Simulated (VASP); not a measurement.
# AgS (Fd-3m) in VASP: single point with PBE

Aim: the single point of AgS with PBE.

All numbers are computed with VASP 6.6.1; they aren't measurements. Logs are shortened: lines on timing, memory, paths and dates and some standing lists are left out, and cuts for length are marked.

**1. The cell of the first run**

It takes space group Fd-3m (No. 227, cubic). Conventional cell: a = 7.155 Å, b = 7.155 Å, c = 7.155 Å, α = 90.00°, β = 90.00°, γ = 90.00°. Within 4.1 Å of S (site symmetry -43m) lie 10 Ag at 3.10 to 3.58 Å and 4 S at 3.10 Å. Within 4.1 Å of Ag (site symmetry -43m) lie 10 S at 3.10 to 3.58 Å and 4 Ag at 3.10 Å.

**2. Single point, PBE**

Input file INCAR:

```
ALGO = Normal ; EDIFF = 1E-6
ENCUT = 520 ; GGA = PE
ISIF = 2 ; ISMEAR = -1
LASPH = T ; LCHARG = F
LREAL = F ; LWAVE = F
NBANDS = 25 ; NELM = 80
PREC = Accurate ; SIGMA = 0.1
```

Input file KPOINTS:

```
k-points
0
Gamma
  8 8 8
```

Input file POSCAR:

```
AgS
1.0
    0.0000000000      3.5776890000      3.5776890000
    3.5776890000      0.0000000000      3.5776890000
    3.5776890000      3.5776890000      0.0000000000
S Ag
2 2
Direct
    0.0000000000      0.0000000000      0.0000000000
    0.2500000000      0.2500000000      0.2500000000
    0.5000000000      0.5000000000      0.5000000000
    0.7500000000      0.7500000000      0.7500000000
```

Potentials or basis: VASP PAW PBE potentials, release 64 (S, Ag).

The run is started by

```sh
$ cat potpaw_PBE.64/S/POTCAR potpaw_PBE.64/Ag/POTCAR > POTCAR
$ mpirun -np 1 vasp_std > vasp.out
```

OUTCAR:

```text
EDIFF = 1E-6
   ENCUT = 520
   GGA = PE
   ISIF = 2
   ISMEAR = -1
   LASPH = T
   LREAL = F
   NELM = 80
   PREC = Accurate

 ion  position               nearest neighbor table
   1  0.000  0.000  0.000-   4 3.10   4 3.10   4 3.10   4 3.10
   2  0.250  0.250  0.250-   3 3.10   3 3.10   3 3.10   3 3.10
   3  0.500  0.500  0.500-   2 3.10   2 3.10   2 3.10   2 3.10   4 3.10   4 3.10   4 3.10   4 3.10

   4  0.750  0.750  0.750-   3 3.10   3 3.10   3 3.10   1 3.10   3 3.10   1 3.10   1 3.10   1 3.10

  LATTYP: Found a face centered cubic cell.
 ALAT       =     7.1553780000

  Lattice vectors:

 A1 = (   0.0000000000,   3.5776890000,   3.5776890000)
 A2 = (   3.5776890000,   0.0000000000,   3.5776890000)
 A3 = (   3.5776890000,   3.5776890000,   0.0000000000)

Analysis of symmetry for initial positions (statically):
=====================================================================
 Subroutine PRICEL returns:
 Original cell was already a primitive cell.

 Routine SETGRP: Setting up the symmetry group for a
 face centered cubic supercell.

 Subroutine GETGRP returns: Found 48 space group operations
 (whereof 24 operations were pure point group operations)
 out of a pool of 48 trial point group operations.

The static configuration has the point symmetry T_d .
 The point group associated with its full space group is O_h .

Analysis of symmetry for dynamics (positions and initial velocities):
=====================================================================
 Subroutine PRICEL returns:
 Original cell was already a primitive cell.

 Routine SETGRP: Setting up the symmetry group for a
 face centered cubic supercell.

 Subroutine GETGRP returns: Found 48 space group operations
 (whereof 24 operations were pure point group operations)
 out of a pool of 48 trial point group operations.

The dynamic configuration has the point symmetry T_d .
 The point group associated with its full space group is O_h .

 Subroutine INISYM returns: Found 48 space group operations
 (whereof 24 operations are pure point group operations),
 and found     1 'primitive' translations

----------------------------------------------------------------------------------------

                                     Primitive cell

  volume of cell :      91.5878

  direct lattice vectors                    reciprocal lattice vectors
     0.000000000  3.577689000  3.577689000    -0.139755021  0.139755021  0.139755021
     3.577689000  0.000000000  3.577689000     0.139755021 -0.139755021  0.139755021
     3.577689000  3.577689000  0.000000000     0.139755021  0.139755021 -0.139755021

  length of vectors
     5.059616306  5.059616306  5.059616306     0.242062796  0.242062796  0.242062796

  position of ions in fractional coordinates (direct lattice)
     0.000000000  0.000000000  0.000000000
     0.250000000  0.250000000  0.250000000
     0.500000000  0.500000000  0.500000000
     0.750000000  0.750000000  0.750000000

  ion indices of the primitive-cell ions
   primitive index   ion index
                 1           1
                 2           2
                 3           3
                 4           4

----------------------------------------------------------------------------------------

 KPOINTS: k-points

Automatic generation of k-mesh.
 Grid dimensions read from file:
 generate k-points for:    8    8    8

 Generating k-lattice:

  Cartesian coordinates                     Fractional coordinates (reciprocal lattice)
    -0.017469378  0.017469378  0.017469378     0.125000000  0.000000000  0.000000000
     0.017469378 -0.017469378  0.017469378     0.000000000  0.125000000  0.000000000
     0.017469378  0.017469378 -0.017469378     0.000000000  0.000000000  0.125000000

  Length of vectors
     0.030257850  0.030257850  0.030257850

  Shift w.r.t. Gamma in fractional coordinates (k-lattice)
     0.000000000  0.000000000  0.000000000

 Subroutine IBZKPT returns following result:
 ===========================================

 Found     29 irreducible k-points:

 Following reciprocal coordinates:
            Coordinates               Weight
  0.000000  0.000000  0.000000      1.000000
  0.125000  0.000000  0.000000      8.000000
  0.250000  0.000000  0.000000      8.000000
  0.375000  0.000000  0.000000      8.000000
  0.500000  0.000000  0.000000      4.000000
  0.125000  0.125000  0.000000      6.000000
[... 16 lines left out ...]
  0.500000  0.250000  0.125000     48.000000
 -0.375000  0.250000  0.125000     24.000000
 [... further k-points ...]
   k-points           NKPTS =     29   k-points in BZ     NKDIM =     29   number of bands    NBANDS=     25
   number of dos      NEDOS =    301   number of ions     NIONS =      4
   total plane-waves  NPLWV =  64000
   dimension x,y,z NGX =    40 NGY =   40 NGZ =   40
   dimension x,y,z NGXF=    80 NGYF=   80 NGZF=   80
   ions per type =               2   2
   NGX,Y,Z   is equivalent  to a cutoff of  13.14, 13.14, 13.14 a.u.
   NGXF,Y,Z  is equivalent  to a cutoff of  26.29, 26.29, 26.29 a.u.
 SYSTEM =  unknown system
   PREC   = accura    normal or accurate (medium, high low for compatibility)
   ISTART =      0    job   : 0-new  1-cont  2-samecut
   ICHARG =      2    charge: 1-file 2-atom 10-const
   ISPIN  =      1    spin polarized calculation?
   LNONCOLLINEAR =      F non collinear calculations
   LSORBIT =      F    spin-orbit coupling
   LASPH  =      T    aspherical Exc in radial PAW
   ENCUT  =  520.0 eV  38.22 Ry    6.18 a.u.   9.41  9.41  9.41*2*pi/ulx,y,z
   NELM   =     80;   NELMIN=  2; NELMDL= -5     # of ELM steps
   EDIFF  = 0.1E-05   stopping-criterion for ELM
   LREAL  =      F    real-space projection
   EDIFFG = 0.1E-04   stopping-criterion for IOM
   NSW    =      0    number of steps for IOM
   IBRION =     -1    ionic relax: 0-MD 1-quasi-New 2-CG
   NFREE  =      0    steps in history (QN), initial steepest desc. (CG)
   ISIF   =      2    stress and relaxation
   ISYM   =      2    0-nonsym 1-usesym 2-fastsym
   POTIM  = 0.5000    time-step for ionic-motion
   TEBEG  =    0.0;   TEEND  =   0.0 temperature during run
   PSTRESS=    0.0 pullay stress
   NELECT =      34.0000    total number of electrons
   NUPDOWN=      -1.0000    fix difference up-down
   EMIN   =  10.00;   EMAX   =-10.00  energy-range for DOS
   EFERMI =   0.00;   METHOD = LEGACY
   ISMEAR =    -1;   SIGMA  =   0.10  broadening in eV -4-tet -1-fermi 0-gaus
   EFERMI_NEDOS =   21; number of points for ismear=-14 and -15
   IALGO  =     38    algorithm
   IMIX   =      4    mixing-type and parameters
     AMIX     =   0.40;   BMIX     =  1.00
     AMIX_MAG =   1.60;   BMIX_MAG =  1.00
  volume/ion in A,a.u.               =      22.90       154.52
  Fermi-wavevector in a.u.,A,eV,Ry     =   1.176581  2.223416 18.835133  1.384343
  Thomas-Fermi vector in A             =   2.312943
   LORBIT       =      0    0 simple, 1 ext, 2 COOP (PROOUT), +10 PAW based schemes
   GGA     = PE    functional components
   LHFCALC =     F    Hartree Fock is set to
   AEXX    =    0.0000 exact exchange contribution
   IVDW    =     0    specifies the selected vdW correction
   LEPSILON=     F    determine dielectric tensor
   LRPA    =     F    only Hartree local field effects (RPA)
 non-spin polarized calculation
  energy-cutoff  :      520.00
  volume of cell :       91.59
 maximum number of plane-waves:      2493
 NGX is ok and might be reduce to    40

 number of electron      33.9999998 magnetization

 Free energy of the ion-electron system (eV)
  ---------------------------------------------------
  ext. energy  EPLUGINS =         0.00000000
  ---------------------------------------------------
  free energy    TOTEN  =       -10.74240649 eV

  energy without entropy =      -10.58511251  energy(sigma->0) =      -10.66375950

 E-fermi :   3.8643     XC(G=0):  -9.9475

 val. band max:        3.8604018465   @ k =  -0.3750   0.2500   0.1250
 cond. band min:       3.8696361667   @ k =  -0.3750   0.2500   0.0000
 fundamental gap:      0.0092343202
 Fermi energy:         3.8643472470

 k-point     1 :       0.0000    0.0000    0.0000
  band No.  band energies     occupation
      1      -8.8659      2.00000
      2      -6.6538      2.00000
      3      -0.1479      2.00000
      4      -0.1479      2.00000
      5      -0.1479      2.00000
      6       0.1792      2.00000
[... 17 lines left out ...]
     24      11.7998      0.00000
     25      11.7998      0.00000

 k-point     2 :       0.1250    0.0000    0.0000
  band No.  band energies     occupation
      1      -8.8071      2.00000
      2      -6.7310      2.00000
      3      -0.2000      2.00000
      4      -0.2000      2.00000
      5      -0.0383      2.00000
      6       0.1823      2.00000
[... 17 lines left out ...]
     24      12.3380      0.00000
     25      12.3380      0.00000

 k-point     3 :       0.2500    0.0000    0.0000
  band No.  band energies     occupation
      1      -8.6458      2.00000
      2      -6.9339      2.00000
      3      -0.2778      2.00000
      4      -0.2778      2.00000
      5      -0.1847      2.00000
      6       0.1941      2.00000
[... 17 lines left out ...]
     24      12.6161      0.00000
     25      12.6161      0.00000

 k-point     4 :       0.3750    0.0000    0.0000
  band No.  band energies     occupation
      1      -8.4386      2.00000
      2      -7.1794      2.00000
      3      -0.3419      2.00000
      4      -0.3259      2.00000
      5      -0.3259      2.00000
      6       0.0999      2.00000
[... 17 lines left out ...]
     24      12.0588      0.00000
     25      12.0588      0.00000
[... 477 lines left out ...]
 k-point    22 :       0.3750    0.2500    0.1250
  band No.  band energies     occupation
      1      -8.5056      2.00000
      2      -7.1039      2.00000
      3      -0.3612      2.00000
      4      -0.3116      2.00000
      5       0.0417      2.00000
      6       0.1019      2.00000
[... 17 lines left out ...]
     24      12.1076      0.00000
     25      12.7360      0.00000

 k-point    23 :       0.5000    0.2500    0.1250
  band No.  band energies     occupation
      1      -8.3033      2.00000
      2      -7.3341      2.00000
      3      -0.5428      2.00000
      4      -0.3108      2.00000
      5       0.0007      2.00000
      6       0.1445      2.00000
[... 17 lines left out ...]
     24      12.5244      0.00000
     25      12.7127      0.00000

 k-point    24 :      -0.3750    0.2500    0.1250
  band No.  band energies     occupation
      1      -8.1853      2.00000
      2      -7.4627      2.00000
      3      -0.5865      2.00000
      4      -0.2934      2.00000
      5       0.0171      2.00000
      6       0.1881      2.00000
[... 17 lines left out ...]
     24      12.7569      0.00000
     25      12.8619      0.00000

 [... further k-points ...]

------------------------ aborting loop because EDIFF is reached ----------------------------------------

  FORCE on cell =-STRESS in cart. coord.  units (eV):
  Direction    XX          YY          ZZ          XY          YZ          ZX
  --------------------------------------------------------------------------------------
  -------------------------------------------------------------------------------------
  Total       -5.3608680     -5.3608680     -5.3608680      0.0000000      0.0000000      0.0000000
  in kB      -93.7795067    -93.7795067    -93.7795067      0.0000000      0.0000000      0.0000000
  external PRESSURE =     -93.7795067 kB  Pullay stress =       0.0000000 kB

 VOLUME and BASIS-vectors are now :
 -----------------------------------------------------------------------------
  energy-cutoff  :      520.00
  volume of cell :       91.59
      direct lattice vectors                 reciprocal lattice vectors
     0.000000000  3.577689000  3.577689000    -0.139755021  0.139755021  0.139755021
     3.577689000  0.000000000  3.577689000     0.139755021 -0.139755021  0.139755021
     3.577689000  3.577689000  0.000000000     0.139755021  0.139755021 -0.139755021

 POSITION                                       TOTAL-FORCE (eV/Angst)
 -----------------------------------------------------------------------------------
      0.00000      0.00000      0.00000         0.000000      0.000000      0.000000
      1.78884      1.78884      1.78884        -0.000000     -0.000000     -0.000000
      3.57769      3.57769      3.57769        -0.000000     -0.000000     -0.000000
      5.36653      5.36653      5.36653         0.000000      0.000000      0.000000
 -----------------------------------------------------------------------------------
    total drift:                               -0.000000     -0.000000      0.000000

  FREE ENERGIE OF THE ION-ELECTRON SYSTEM (eV)
  ---------------------------------------------------
  free  energy   TOTEN  =       -10.7424064931 eV

  energy  without entropy=      -10.5851125102  energy(sigma->0) =      -10.66375950
```

Wall time 37 s (1 thread of Intel Xeon 8481C, shared host); peak memory 0.27 GiB.

What came out:

| Item | Value |
| --- | --- |
| Free energy | -10.7424 eV |
| Pressure | -9.4 GPa |
| Band gap on the k mesh | zero (bands 17 and 18 overlap by 0.92 eV) |

Levels at points of the mesh, in eV from the Fermi level:
```csv
k point,band 15,band 16,band 17,band 18,band 19,band 20
"(0.00, 0.00, 0.00)",-1.77,-1.20,-0.35,-0.35,-0.35,5.41
"(0.50, 0.00, 0.00)",-1.65,-0.38,-0.38,-0.16,2.04,2.26
"(0.50, 0.50, 0.00)",-2.11,-2.11,0.54,0.54,2.40,2.40
```

Caveat: the cell stands under tension.
